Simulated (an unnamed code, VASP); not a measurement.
## C: VASP beside the unnamed code

```xyz
12
Lattice="4.1914 0.0000 0.0000 -2.0957 3.6299 0.0000 0.0000 0.0000 3.7967" Properties=species:S:1:pos:R:3 pbc="T T T"
C     0.9149    1.0777    2.4656
C     2.8007    0.2535    1.2000
C     2.5715    2.2987    3.7312
C     1.1808    2.5522    0.5673
C    -0.7050    3.3764    3.0984
C    -0.4758    1.3312    1.8328
C    -1.1808    2.5522    1.3311
C     0.4758    1.3312    0.0655
C     0.7050    3.3764    2.5967
C     3.2765    1.0777    3.2295
C     1.6199    2.2987    1.9639
C     1.3907    0.2535    0.6983
```

Alike in both runs: task relaxation of cell and atoms; functional PBE; k mesh 6 × 6 × 4; occupations gaussian, width 0.1 eV; no spin polarisation.

|  | VASP | unnamed code |
| --- | --- | --- |
| version | VASP 6.6.1 | unnamed code |
| potentials or method | VASP PAW PBE potentials, release 64 (C), cutoff 600 eV | scalar-relativistic, plane waves, PAW |
| valence electrons in the cell | 48 | 48 |

The unnamed code gave:

- gap on the k mesh at the Fermi level, each at its own relaxed structure (eV): 1.59
- relaxed volume (Å³/atom): 5.92
- relaxed cell length with the largest relative difference (Å): 4.450

**Question.** What did VASP give for the same quantities?

**Answer.** gap on the k mesh at the Fermi level, each at its own relaxed structure (eV): 1.57; relaxed volume (Å³/atom): 5.93; relaxed cell length with the largest relative difference (Å): 4.453.

Noted on VASP's run: the volume moved by over 15 %.

How long it took:

|  | VASP | unnamed code |
| --- | --- | --- |
| wall time | not given | 41 s |
| run on | 1 core | 1 thread |
| processor | AMD EPYC 9R45 (Zen 5) | Arm Neoverse V2 |
| launch command | `mpirun -np 1 vasp_std > vasp.out` | `dft run input.yaml --threads 1 --pin off --max-ram 2560MiB --backend cpu --events-out ev --progress --plain --runs-dir out` |

Each run was timed once on a shared host, so it is rough. The unnamed code's time covers its whole relaxation, of 10 steps. The unnamed code was a development build. These times show the scale of the cost.
